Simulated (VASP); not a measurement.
# TiAg in VASP: single point with PBE

Aim: the single point of TiAg with PBE.

Program: VASP 6.6.1. These are calculated values, not measurements. Logs are shortened: lines on timing, memory, paths and dates and some standing lists are left out, and cuts for length are marked.

### 1 The cell of the first run

The cell holds a slab with vacuum, 6 atoms: a = 2.902 Å, b = 2.902 Å, c = 25.192 Å, α = 90.00°, β = 90.00°, γ = 90.00°.

### 2 Single point, PBE

File INCAR:

```
ALGO     = Normal         # electronic algorithm
DIPOL    = 0.5 0.5 0.500
EDIFF    = 1E-6           # SCF threshold, eV
ENCUT    = 400            # plane-wave cutoff, eV
GGA      = PE             # functional
GGA_COMPAT= F            
IDIPOL   = 3            
ISIF     = 2              # what is computed and relaxed
ISMEAR   = -1             # smearing method
LASPH    = T              # aspherical terms in the spheres
LCHARG   = F              # write CHGCAR
LDIPOL   = T            
LREAL    = F              # projectors in reciprocal space
LWAVE    = F              # write WAVECAR
NBANDS   = 44             # bands
NELM     = 120            # most SCF steps
NELMDL   = -8           
PREC     = Accurate       # precision mode
SIGMA    = 0.05           # smearing width, eV
```

File KPOINTS:

```
k-points
0
Gamma
  9 9 1
```

File POSCAR:

```
TiAg
1.0
    2.9020000000      0.0000000000      0.0000000000
    0.0000000000      2.9020000000      0.0000000000
    0.0000000000      0.0000000000     25.1925000000
Ti Ag
3 3
Direct
    0.5000000000      0.5000000000      0.2977076511
    0.5000000000      0.5000000000      0.4595415302
    0.5000000000      0.5000000000      0.6213754093
    0.0000000000      0.0000000000      0.3786245907
    0.0000000000      0.0000000000      0.5404584698
    0.0000000000      0.0000000000      0.7022923489
```

Potentials or basis: VASP PAW PBE potentials, release 64 (Ti_sv, Ag).

On the command line:

```
$ cat potpaw_PBE.64/Ti_sv/POTCAR potpaw_PBE.64/Ag/POTCAR > POTCAR
$ mpirun -np 1 vasp_std > vasp.out
```

OUTCAR:

```text
EDIFF = 1E-6
   ENCUT = 400
   GGA = PE
   ISIF = 2
   ISMEAR = -1
   LASPH = T
   LREAL = F
   NELM = 120
   NELMDL = -8
   PREC = Accurate

 ion  position               nearest neighbor table
   1  0.500  0.500  0.298-   4 2.89   4 2.89   4 2.89   4 2.89
   2  0.500  0.500  0.460-   4 2.89   4 2.89   4 2.89   4 2.89   5 2.89   5 2.89   5 2.89   5 2.89

   3  0.500  0.500  0.621-   5 2.89   5 2.89   5 2.89   5 2.89   6 2.89   6 2.89   6 2.89   6 2.89

   4  0.000  0.000  0.379-   2 2.89   2 2.89   2 2.89   2 2.89   1 2.89   1 2.89   1 2.89   1 2.89

   5  0.000  0.000  0.540-   3 2.89   3 2.89   3 2.89   3 2.89   2 2.89   2 2.89   2 2.89   2 2.89

   6  0.000  0.000  0.702-   3 2.89   3 2.89   3 2.89   3 2.89

  LATTYP: Found a simple tetragonal cell.
 ALAT       =     2.9020000000
 C/A-ratio  =     8.6810820124

  Lattice vectors:

 A1 = (   2.9020000000,   0.0000000000,   0.0000000000)
 A2 = (   0.0000000000,   2.9020000000,   0.0000000000)
 A3 = (   0.0000000000,   0.0000000000,  25.1925000000)

Analysis of symmetry for initial positions (statically):
=====================================================================
 Subroutine PRICEL returns:
 Original cell was already a primitive cell.

 Routine SETGRP: Setting up the symmetry group for a
 simple tetragonal supercell.

 Subroutine GETGRP returns: Found  8 space group operations
 (whereof  8 operations were pure point group operations)
 out of a pool of 16 trial point group operations.

The static configuration has the point symmetry C_4v.

Analysis of symmetry for dynamics (positions and initial velocities):
=====================================================================
 Subroutine PRICEL returns:
 Original cell was already a primitive cell.

 Routine SETGRP: Setting up the symmetry group for a
 simple tetragonal supercell.

 Subroutine GETGRP returns: Found  8 space group operations
 (whereof  8 operations were pure point group operations)
 out of a pool of 16 trial point group operations.

The dynamic configuration has the point symmetry C_4v.

 Subroutine INISYM returns: Found  8 space group operations
 (whereof  8 operations are pure point group operations),
 and found     1 'primitive' translations

----------------------------------------------------------------------------------------

                                     Primitive cell

  volume of cell :     212.1613

  direct lattice vectors                    reciprocal lattice vectors
     2.902000000  0.000000000  0.000000000     0.344589938  0.000000000  0.000000000
     0.000000000  2.902000000  0.000000000     0.000000000  0.344589938  0.000000000
     0.000000000  0.000000000 25.192500000     0.000000000  0.000000000  0.039694353

  length of vectors
     2.902000000  2.902000000 25.192500000     0.344589938  0.344589938  0.039694353

  position of ions in fractional coordinates (direct lattice)
     0.500000000  0.500000000  0.297707651
     0.500000000  0.500000000  0.459541530
     0.500000000  0.500000000  0.621375409
     0.000000000  0.000000000  0.378624591
     0.000000000  0.000000000  0.540458470
     0.000000000  0.000000000  0.702292349

  ion indices of the primitive-cell ions
   primitive index   ion index
                 1           1
                 2           2
                 3           3
                 4           4
                 5           5
                 6           6

----------------------------------------------------------------------------------------

 KPOINTS: k-points

Automatic generation of k-mesh.
 Grid dimensions read from file:
 generate k-points for:    9    9    1

 Generating k-lattice:

  Cartesian coordinates                     Fractional coordinates (reciprocal lattice)
     0.038287771  0.000000000  0.000000000     0.111111111  0.000000000  0.000000000
     0.000000000  0.038287771  0.000000000     0.000000000  0.111111111  0.000000000
     0.000000000  0.000000000  0.039694353     0.000000000  0.000000000  1.000000000

  Length of vectors
     0.038287771  0.038287771  0.039694353

  Shift w.r.t. Gamma in fractional coordinates (k-lattice)
     0.000000000  0.000000000  0.000000000

 Subroutine IBZKPT returns following result:
 ===========================================

 Found     15 irreducible k-points:

 Following reciprocal coordinates:
            Coordinates               Weight
  0.000000  0.000000  0.000000      1.000000
  0.111111  0.000000  0.000000      4.000000
  0.222222  0.000000  0.000000      4.000000
  0.333333  0.000000  0.000000      4.000000
  0.444444  0.000000  0.000000      4.000000
  0.111111  0.111111  0.000000      4.000000
  0.222222  0.111111  0.000000      8.000000
  0.333333  0.111111  0.000000      8.000000
  0.444444  0.111111  0.000000      8.000000
  0.222222  0.222222  0.000000      4.000000
  0.333333  0.222222  0.000000      8.000000
  0.444444  0.222222  0.000000      8.000000
  0.333333  0.333333  0.000000      4.000000
  0.444444  0.333333  0.000000      8.000000
  0.444444  0.444444  0.000000      4.000000
   k-points           NKPTS =     15   k-points in BZ     NKDIM =     15   number of bands    NBANDS=     44
   number of dos      NEDOS =    301   number of ions     NIONS =      6
   total plane-waves  NPLWV =  67200
   dimension x,y,z NGX =    20 NGY =   20 NGZ =  168
   dimension x,y,z NGXF=    40 NGYF=   40 NGZF=  336
   ions per type =               3   3
   NGX,Y,Z   is equivalent  to a cutoff of  11.46, 11.46, 11.09 a.u.
   NGXF,Y,Z  is equivalent  to a cutoff of  22.91, 22.91, 22.17 a.u.
 SYSTEM =  unknown system
   PREC   = accura    normal or accurate (medium, high low for compatibility)
   ISTART =      0    job   : 0-new  1-cont  2-samecut
   ICHARG =      2    charge: 1-file 2-atom 10-const
   ISPIN  =      1    spin polarized calculation?
   LNONCOLLINEAR =      F non collinear calculations
   LSORBIT =      F    spin-orbit coupling
   LASPH  =      T    aspherical Exc in radial PAW
   ENCUT  =  400.0 eV  29.40 Ry    5.42 a.u.   4.73  4.73 41.08*2*pi/ulx,y,z
   NELM   =    120;   NELMIN=  2; NELMDL= -8     # of ELM steps
   EDIFF  = 0.1E-05   stopping-criterion for ELM
   LREAL  =      F    real-space projection
   EDIFFG = 0.1E-04   stopping-criterion for IOM
   NSW    =      0    number of steps for IOM
   IBRION =     -1    ionic relax: 0-MD 1-quasi-New 2-CG
   NFREE  =      0    steps in history (QN), initial steepest desc. (CG)
   ISIF   =      2    stress and relaxation
   ISYM   =      2    0-nonsym 1-usesym 2-fastsym
   POTIM  = 0.5000    time-step for ionic-motion
   TEBEG  =    0.0;   TEEND  =   0.0 temperature during run
   PSTRESS=    0.0 pullay stress
   NELECT =      69.0000    total number of electrons
   NUPDOWN=      -1.0000    fix difference up-down
   EMIN   =  10.00;   EMAX   =-10.00  energy-range for DOS
   EFERMI =   0.00;   METHOD = LEGACY
   ISMEAR =    -1;   SIGMA  =   0.05  broadening in eV -4-tet -1-fermi 0-gaus
   EFERMI_NEDOS =   21; number of points for ismear=-14 and -15
   IALGO  =     38    algorithm
   IMIX   =      4    mixing-type and parameters
     AMIX     =   0.40;   BMIX     =  1.00
     AMIX_MAG =   1.60;   BMIX_MAG =  1.00
  volume/ion in A,a.u.               =      35.36       238.62
  Fermi-wavevector in a.u.,A,eV,Ry     =   1.125821  2.127492 17.245002  1.267472
  Thomas-Fermi vector in A             =   2.262499
   LORBIT       =      0    0 simple, 1 ext, 2 COOP (PROOUT), +10 PAW based schemes
   GGA     = PE    functional components
   LHFCALC =     F    Hartree Fock is set to
   AEXX    =    0.0000 exact exchange contribution
   IVDW    =     0    specifies the selected vdW correction
   LEPSILON=     F    determine dielectric tensor
   LRPA    =     F    only Hartree local field effects (RPA)
 non-spin polarized calculation
  energy-cutoff  :      400.00
  volume of cell :      212.16
 maximum number of plane-waves:      3895
 NGX is ok and might be reduce to    20
   NGX =  9   NGY =  9   NGZ = 83

 dipolmoment           0.000000      0.000000      0.007640 electrons x Angstroem

 number of electron      69.0000028 magnetization

 dipolmoment           0.000000      0.000000     -0.010681 electrons x Angstroem

 Free energy of the ion-electron system (eV)
  ---------------------------------------------------
  ext. energy  EPLUGINS =         0.00000000
  ---------------------------------------------------
  free energy    TOTEN  =       -29.55686743 eV

  energy without entropy =      -29.46371023  energy(sigma->0) =      -29.51028883

 E-fermi :   2.2562     XC(G=0):  -6.5603

 val. band max:        2.2530942282   @ k =   0.2222   0.1111   0.0000
 cond. band min:       2.2629810167   @ k =   0.4444   0.1111   0.0000
 fundamental gap:      0.0098867885
 Fermi energy:         2.2561733081

 k-point     1 :       0.0000    0.0000    0.0000
  band No.  band energies     occupation
      1     -54.8858      2.00000
      2     -54.8452      2.00000
      3     -54.8040      2.00000
      4     -31.3304      2.00000
      5     -31.2423      2.00000
      6     -31.1833      2.00000
[... 36 lines left out ...]
     43       4.0974      0.00000
     44       4.0974      0.00000

 k-point     2 :       0.1111    0.0000    0.0000
  band No.  band energies     occupation
      1     -54.8810      2.00000
      2     -54.8402      2.00000
      3     -54.7991      2.00000
      4     -31.3258      2.00000
      5     -31.2375      2.00000
      6     -31.1786      2.00000
[... 36 lines left out ...]
     43       4.1219      0.00000
     44       4.3361      0.00000

 k-point     3 :       0.2222    0.0000    0.0000
  band No.  band energies     occupation
      1     -54.8688      2.00000
      2     -54.8279      2.00000
      3     -54.7868      2.00000
      4     -31.3142      2.00000
      5     -31.2251      2.00000
      6     -31.1664      2.00000
[... 36 lines left out ...]
     43       4.1775      0.00000
     44       4.2871      0.00000

 k-point     4 :       0.3333    0.0000    0.0000
  band No.  band energies     occupation
      1     -54.8549      2.00000
      2     -54.8138      2.00000
      3     -54.7728      2.00000
      4     -31.3009      2.00000
      5     -31.2111      2.00000
      6     -31.1526      2.00000
[... 459 lines left out ...]
     43       4.0624      0.00000
     44       4.0833      0.00000

 k-point    14 :       0.4444    0.3333    0.0000
  band No.  band energies     occupation
      1     -54.8162      2.00000
      2     -54.7747      2.00000
      3     -54.7338      2.00000
      4     -31.2647      2.00000
      5     -31.1730      2.00000
      6     -31.1688      2.00000
[... 36 lines left out ...]
     43       4.5991      0.00000
     44       5.0891      0.00000

 k-point    15 :       0.4444    0.4444    0.0000
  band No.  band energies     occupation
      1     -54.8074      2.00000
      2     -54.7658      2.00000
      3     -54.7249      2.00000
      4     -31.2566      2.00000
      5     -31.1645      2.00000
      6     -31.1592      2.00000
[... 36 lines left out ...]
     43       5.4389      0.00000
     44       5.6800      0.00000

------------------------ aborting loop because EDIFF is reached ----------------------------------------

 vacuum level on the upper side and lower side of the slab       (xc-potential included)        -0.300        -0.053

  FORCE on cell =-STRESS in cart. coord.  units (eV):
  Direction    XX          YY          ZZ          XY          YZ          ZX
  --------------------------------------------------------------------------------------
  -------------------------------------------------------------------------------------
  Total       -2.7346139     -2.7346139      0.0497881      0.0000000      0.0000000      0.0000000
  in kB      -20.6509729    -20.6509729      0.3759848      0.0000000      0.0000000      0.0000000
  external PRESSURE =     -13.6419870 kB  Pullay stress =       0.0000000 kB

 VOLUME and BASIS-vectors are now :
 -----------------------------------------------------------------------------
  energy-cutoff  :      400.00
  volume of cell :      212.16
      direct lattice vectors                 reciprocal lattice vectors
     2.902000000  0.000000000  0.000000000     0.344589938  0.000000000  0.000000000
     0.000000000  2.902000000  0.000000000     0.000000000  0.344589938  0.000000000
     0.000000000  0.000000000 25.192500000     0.000000000  0.000000000  0.039694353

 POSITION                                       TOTAL-FORCE (eV/Angst)
 -----------------------------------------------------------------------------------
      1.45100      1.45100      7.50000         0.000000     -0.000000     -0.012038
      1.45100      1.45100     11.57700        -0.000000     -0.000000     -0.013978
      1.45100      1.45100     15.65400        -0.000000     -0.000000      0.009643
      0.00000      0.00000      9.53850        -0.000000     -0.000000     -0.056924
      0.00000      0.00000     13.61550        -0.000000      0.000000      0.062347
      0.00000      0.00000     17.69250        -0.000000      0.000000      0.010949
 -----------------------------------------------------------------------------------
    total drift:                                0.000000      0.000000     -0.000467

  FREE ENERGIE OF THE ION-ELECTRON SYSTEM (eV)
  ---------------------------------------------------
  free  energy   TOTEN  =       -29.5568674260 eV

  energy  without entropy=      -29.4637102308  energy(sigma->0) =      -29.51028883

 vacuum level on the upper side and lower side of the slab         5.927         6.170
```

Run time: 6.9 min. Hardware: 1 thread of Intel Xeon (Emerald Rapids), shared host; peak memory 0.28 GiB.

What came out:

- Free energy: -29.5569 eV
- Largest force: 0.062 eV/Å
- Band gap on the k mesh: zero (an odd number of electrons rules out a gap without spin polarisation)

Forces on the atoms (eV/Å):
```
Ti   0.000  0.000 -0.012
Ti   0.000  0.000 -0.014
Ti   0.000  0.000  0.010
Ag   0.000  0.000 -0.057
Ag   0.000  0.000  0.062
Ag   0.000  0.000  0.011
```

Levels at points of the mesh, in eV from the Fermi level:
```tsv
k point	band 32	band 33	band 34	band 35	band 36	band 37	band 38	band 39
(0.00, 0.00, 0.00)	-1.78	-0.80	-0.72	-0.59	-0.58	0.05	0.81	1.08
```
